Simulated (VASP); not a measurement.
# Mn (P6_3/mmc) in VASP: notebook

The runs below take Mn through single point, with PBEsol.

Everything below comes from runs of VASP 6.6.1. Logs are shortened: lines on timing, memory, paths and dates and some standing lists are left out, and cuts for length are marked.

### Step 1. The cell of the first run

The structure is hexagonal, space group P6_3/mmc (No. 194). Conventional cell: a = 2.387 Å, b = 2.387 Å, c = 7.700 Å, α = 90.00°, β = 90.00°, γ = 120.00°. Mn (site symmetry -3m) has 12 Mn at 2.37 to 2.39 Å within 3.1 Å. Within 3.1 Å of Mn (site symmetry -6m2) lie 12 Mn at 2.37 to 2.39 Å.

This isn't the form of Mn at room conditions, which is a 58-atom cubic cell.

### Step 2. Single point, PBEsol, collinear spin, ferromagnetic start (9.50 Å³/atom)

Input file INCAR:

```
ALGO     = Normal         # electronic algorithm
EDIFF    = 1E-6           # SCF threshold, eV
ENCUT    = 500            # plane-wave cutoff, eV
GGA      = PS             # functional
GGA_COMPAT= False        
ISIF     = 2              # what is computed and relaxed
ISMEAR   = -1             # smearing method
ISPIN    = 2              # spin polarisation
LASPH    = True           # aspherical terms in the spheres
LCHARG   = False          # write CHGCAR
LMAXMIX  = 4              # l up to which the mixer works
LORBIT   = 11             # projections on sites
LREAL    = False          # projectors in reciprocal space
LWAVE    = False          # write WAVECAR
MAGMOM   = 3 3 3 3        # initial moments
NBANDS   = 38             # bands
NELM     = 200            # most SCF steps
PREC     = Accurate       # precision mode
SIGMA    = 0.05           # smearing width, eV
```

Input file KPOINTS:

```
k-points
0
Gamma
  16 16 5
```

Input file POSCAR:

```
Mn
1.0
    2.3865866966      0.0000000000      0.0000000000
   -1.1932933483      2.0668447076      0.0000000000
    0.0000000000      0.0000000000      7.6997844304
Mn
4
Direct
    1.0000000000      0.0000000000      0.0000000000
    1.0000000000      1.0000000000      0.5000000000
    0.3333333333      0.6666666667      0.2500000000
    0.6666666667      0.3333333333      0.7500000000
```

Potentials or basis: VASP PAW PBE potentials, release 64 (Mn_pv).

Started as:

```
cat potpaw_PBE.64/Mn_pv/POTCAR > POTCAR
mpirun -np 1 vasp_std > vasp.out
```

OUTCAR:

```text
EDIFF = 1E-6
   ENCUT = 500
   GGA = PS
   ISIF = 2
   ISMEAR = -1
   ISPIN = 2
   LASPH = True
   LORBIT = 11
   LREAL = False
   NELM = 200
   PREC = Accurate

 ion  position               nearest neighbor table
   1  0.000  0.000  0.000-   3 2.37   4 2.37   4 2.37   3 2.37   4 2.37   3 2.37
   2  0.000  0.000  0.500-   3 2.37   4 2.37   4 2.37   3 2.37   4 2.37   3 2.37
   3  0.333  0.667  0.250-   1 2.37   2 2.37   1 2.37   2 2.37   1 2.37   2 2.37
   4  0.667  0.333  0.750-   1 2.37   2 2.37   1 2.37   2 2.37   1 2.37   2 2.37

  LATTYP: Found a hexagonal cell.
 ALAT       =     2.3865866966
 C/A-ratio  =     3.2262747636

  Lattice vectors:

 A1 = (   2.3865866966,   0.0000000000,   0.0000000000)
 A2 = (  -1.1932933483,   2.0668447076,   0.0000000000)
 A3 = (   0.0000000000,   0.0000000000,   7.6997844304)

Analysis of symmetry for initial positions (statically):
=====================================================================
 Subroutine PRICEL returns:
 Original cell was already a primitive cell.

 Routine SETGRP: Setting up the symmetry group for a
 hexagonal supercell.

 Subroutine GETGRP returns: Found 24 space group operations
 (whereof 12 operations were pure point group operations)
 out of a pool of 24 trial point group operations.

The static configuration has the point symmetry D_3d.
 The point group associated with its full space group is D_6h.

Analysis of symmetry for dynamics (positions and initial velocities):
=====================================================================
 Subroutine PRICEL returns:
 Original cell was already a primitive cell.

 Routine SETGRP: Setting up the symmetry group for a
 hexagonal supercell.

 Subroutine GETGRP returns: Found 24 space group operations
 (whereof 12 operations were pure point group operations)
 out of a pool of 24 trial point group operations.

The dynamic configuration has the point symmetry D_3d.
 The point group associated with its full space group is D_6h.

Analysis of structural, dynamic, and magnetic symmetry:
=====================================================================
 Subroutine PRICEL returns:
 Original cell was already a primitive cell.

 Routine SETGRP: Setting up the symmetry group for a
 hexagonal supercell.

 Subroutine GETGRP returns: Found 24 space group operations
 (whereof 12 operations were pure point group operations)
 out of a pool of 24 trial point group operations.

[... 127 lines left out ...]
  Fermi-wavevector in a.u.,A,eV,Ry     =   1.817836  3.435212 44.960837  3.304528
  Thomas-Fermi vector in A             =   2.874956
   LORBIT       =     11    0 simple, 1 ext, 2 COOP (PROOUT), +10 PAW based schemes
   GGA     = PS    functional components
   LHFCALC =     F    Hartree Fock is set to
   AEXX    =    0.0000 exact exchange contribution
   IVDW    =     0    specifies the selected vdW correction
   LEPSILON=     F    determine dielectric tensor
   LRPA    =     F    only Hartree local field effects (RPA)
 spin polarized calculation
  energy-cutoff  :      500.00
  volume of cell :       37.98
 maximum number of plane-waves:       989
 NGX is ok and might be reduce to    18

 number of electron      51.9999911 magnetization      -0.0009873

 number of electron      51.9999911 magnetization       0.0003654

 Free energy of the ion-electron system (eV)
  ---------------------------------------------------
  ext. energy  EPLUGINS =         0.00000000
  ---------------------------------------------------
  free energy    TOTEN  =       -38.55106168 eV

  energy without entropy =      -38.51502559  energy(sigma->0) =      -38.53304363

 E-fermi :  12.1154     XC(G=0): -14.9612

 val. band max:       12.1051466395   @ k =   0.3125   0.0000   0.0000
 cond. band min:      12.1219163844   @ k =   0.3125   0.2500   0.0000
 fundamental gap:      0.0167697449
 Fermi energy:        12.1154209139

 spin component 1

 k-point     1 :       0.0000    0.0000    0.0000
  band No.  band energies     occupation
      1     -36.3516      1.00000
      2     -35.8204      1.00000
      3     -35.7328      1.00000
      4     -35.3354      1.00000
      5     -35.3354      1.00000
      6     -35.2610      1.00000
[... 973 lines left out ...]
     37      23.0291      0.00000
     38      25.1501      0.00000

 [... further k-points ...]

 spin component 2

 k-point     1 :       0.0000    0.0000    0.0000
  band No.  band energies     occupation
      1     -36.3516      1.00000
      2     -35.8207      1.00000
      3     -35.7323      1.00000
      4     -35.3354      1.00000
      5     -35.3354      1.00000
      6     -35.2607      1.00000
[... 973 lines left out ...]
     37      23.0291      0.00000
     38      25.1501      0.00000

 [... further k-points ...]
[... 5 lines left out ...]
  --------------------------------------------------------------------------------------
  -------------------------------------------------------------------------------------
  Total        7.3193424      7.3193424      7.3718728      0.0000000     -0.0000000      0.0000000
  in kB      308.7585655    308.7585655    310.9745049      0.0000000     -0.0000000      0.0000000
  external PRESSURE =     309.4972120 kB  Pullay stress =       0.0000000 kB

 VOLUME and BASIS-vectors are now :
 -----------------------------------------------------------------------------
  energy-cutoff  :      500.00
  volume of cell :       37.98
      direct lattice vectors                 reciprocal lattice vectors
     2.386586697  0.000000000  0.000000000     0.419008453  0.241914643  0.000000000
    -1.193293348  2.066844708  0.000000000     0.000000000  0.483829286  0.000000000
     0.000000000  0.000000000  7.699784430     0.000000000  0.000000000  0.129873766

 POSITION                                       TOTAL-FORCE (eV/Angst)
 -----------------------------------------------------------------------------------
      0.00000      0.00000      0.00000        -0.000000     -0.000000      0.000000
      0.00000      0.00000      3.84989        -0.000000     -0.000000      0.000000
     -0.00000      1.37790      1.92495        -0.000000      0.000000     -0.000000
      1.19329      0.68895      5.77484         0.000000      0.000000     -0.000000
 -----------------------------------------------------------------------------------
    total drift:                                0.000000     -0.000000      0.000000

  FREE ENERGIE OF THE ION-ELECTRON SYSTEM (eV)
  ---------------------------------------------------
  free  energy   TOTEN  =       -38.5510616833 eV

  energy  without entropy=      -38.5150255865  energy(sigma->0) =      -38.53304363

 total charge

# of ion       s       p       d       tot
------------------------------------------
    1        0.483   6.493   5.303  12.279
    2        0.483   6.493   5.303  12.279
    3        0.484   6.494   5.289  12.267
    4        0.484   6.494   5.289  12.267
--------------------------------------------------
tot          1.935  25.974  21.185  49.093

 magnetization (x)

# of ion       s       p       d       tot
------------------------------------------
    1        0.000   0.000   0.000   0.000
    2        0.000   0.000   0.000   0.000
    3       -0.000  -0.000  -0.000  -0.000
    4       -0.000  -0.000  -0.000  -0.000
--------------------------------------------------
tot          0.000   0.000   0.000   0.000
```

stdout:

```text
POSCAR found type information on POSCAR Mn
 POSCAR found :  1 types and       4 ions
 scaLAPACK will be used
 -----------------------------------------------------------------------------
|                                                                             |
|                                                                             |
|     You enforced a specific xc type in the INCAR file but a different       |
|     I HOPE YOU KNOW WHAT YOU ARE DOING!                                     |
|                                                                             |
 -----------------------------------------------------------------------------

 LDA part: xc-table for (Slater+PW92), standard interpolation
 POSCAR, INCAR and KPOINTS ok, starting setup
 FFT: planning ... GRIDC
 FFT: planning ... GRID_SOFT
 FFT: planning ... GRID
 WAVECAR not read
 entering main loop
```

It took 4.3 min on 1 thread of Oxide Virtual Turin-like, shared host; peak memory 0.24 GiB.

Results:

```
Free energy                                           : -38.5511 eV
Pressure                                              : 30.9 GPa
Band gap on the k mesh                                : zero (filled and empty bands overlap)
Net moment                                            : 0.00 μB per cell
Valence electrons inside the program's atomic spheres : Mn 12.28, 12.27 (each value once)
```

Caveat: the cell stands under pressure; the moments typed at the start vanished in this run; the PAW data sets were made with another functional, which shifts forces and pressure a little.

### Step 3. Single point, PBEsol, collinear spin, ferromagnetic start (9.91 Å³/atom)

This run uses another cell than the first one, of 9.91 Å³/atom.

Input file INCAR:

```
PREC     = Accurate       # precision mode
ENCUT    = 500            # plane-wave cutoff, eV
EDIFF    = 1E-6           # SCF threshold, eV
ISMEAR   = -1             # smearing method
SIGMA    = 0.05           # smearing width, eV
LREAL    = F              # projectors in reciprocal space
LASPH    = T              # aspherical terms in the spheres
NELM     = 200            # most SCF steps
ALGO     = Normal         # electronic algorithm
ISIF     = 2              # what is computed and relaxed
LWAVE    = F              # write WAVECAR
LCHARG   = F              # write CHGCAR
ISPIN    = 2              # spin polarisation
MAGMOM   = 3 3 3 3        # initial moments
LORBIT   = 11             # projections on sites
LMAXMIX  = 4              # l up to which the mixer works
GGA      = PS             # functional
NBANDS   = 38             # bands
GGA_COMPAT= F
```

Input file KPOINTS:

```
Automatic mesh
0
Gamma
  16 16 5
```

Input file POSCAR:

```
Mn
1.0
    2.4206853991      0.0000000000      0.0000000000
   -1.2103426995      2.0963750502      0.0000000000
    0.0000000000      0.0000000000      7.8097962140
Mn
4
Direct
    1.0000000000      0.0000000000      0.0000000000
    1.0000000000      1.0000000000      0.5000000000
    0.3333333333      0.6666666667      0.2500000000
    0.6666666667      0.3333333333      0.7500000000
```

Potentials or basis: VASP PAW PBE potentials, release 64 (Mn_pv).

Started as:

```
cat potpaw_PBE.64/Mn_pv/POTCAR > POTCAR
mpirun -np 1 vasp_std > vasp.out
```

OUTCAR:

```text
PREC = Accurate
   ENCUT = 500
   EDIFF = 1E-6
   ISMEAR = -1
   LREAL = F
   LASPH = T
   NELM = 200
   ISIF = 2
   ISPIN = 2
   LORBIT = 11
   GGA = PS

 ion  position               nearest neighbor table
   1  0.000  0.000  0.000-   3 2.40   4 2.40   3 2.40   4 2.40   4 2.40   3 2.40
   2  0.000  0.000  0.500-   3 2.40   4 2.40   3 2.40   4 2.40   4 2.40   3 2.40
   3  0.333  0.667  0.250-   1 2.40   2 2.40   1 2.40   2 2.40   1 2.40   2 2.40
   4  0.667  0.333  0.750-   1 2.40   2 2.40   1 2.40   2 2.40   1 2.40   2 2.40

  LATTYP: Found a hexagonal cell.
 ALAT       =     2.4206853991
 C/A-ratio  =     3.2262747637
[... 2202 lines left out ...]
     2.420685399  0.000000000  0.000000000     0.413106139  0.238506941  0.000000000
    -1.210342699  2.096375050  0.000000000     0.000000000  0.477013882  0.000000000
     0.000000000  0.000000000  7.809796214     0.000000000  0.000000000  0.128044314

 POSITION                                       TOTAL-FORCE (eV/Angst)
 -----------------------------------------------------------------------------------
      0.00000      0.00000      0.00000         0.000000      0.000000      0.000000
      0.00000      0.00000      3.90490         0.000000      0.000000      0.000000
     -0.00000      1.39758      1.95245         0.000000      0.000000      0.000000
      1.21034      0.69879      5.85735        -0.000000      0.000000     -0.000000
 -----------------------------------------------------------------------------------
    total drift:                                0.000000     -0.000000      0.000000

  FREE ENERGIE OF THE ION-ELECTRON SYSTEM (eV)
  ---------------------------------------------------
  free  energy   TOTEN  =       -38.7800645249 eV

  energy  without entropy=      -38.7421064885  energy(sigma->0) =      -38.76108551

 total charge

# of ion       s       p       d       tot
------------------------------------------
    1        0.464   6.461   5.250  12.175
    2        0.464   6.461   5.250  12.175
    3        0.464   6.462   5.237  12.163
    4        0.464   6.462   5.237  12.163
--------------------------------------------------
tot          1.857  25.845  20.973  48.675

 magnetization (x)

# of ion       s       p       d       tot
------------------------------------------
    1        0.000   0.000   0.000   0.000
    2        0.000   0.000   0.000   0.000
    3       -0.000  -0.000  -0.000  -0.000
    4       -0.000  -0.000  -0.000  -0.000
--------------------------------------------------
tot         -0.000   0.000   0.000   0.000
```

Run time: 4.2 min. Hardware: 1 thread of Oxide Virtual Turin-like, shared host; peak memory 0.25 GiB.

Results:

```
Free energy                                           : -38.7801 eV
Pressure                                              : 13.7 GPa
Band gap on the k mesh                                : zero (filled and empty bands overlap)
Net moment                                            : 0.00 μB per cell
Valence electrons inside the program's atomic spheres : Mn 12.18, 12.16 (each value once)
```

Stress tensor (GPa, compression positive):
```
13.61  0.00  0.00
 0.00 13.61  0.00
 0.00  0.00 13.82
```

Caveat: the cell stands under pressure; the moments typed at the start vanished in this run; the PAW data sets were made with another functional, which shifts forces and pressure a little.
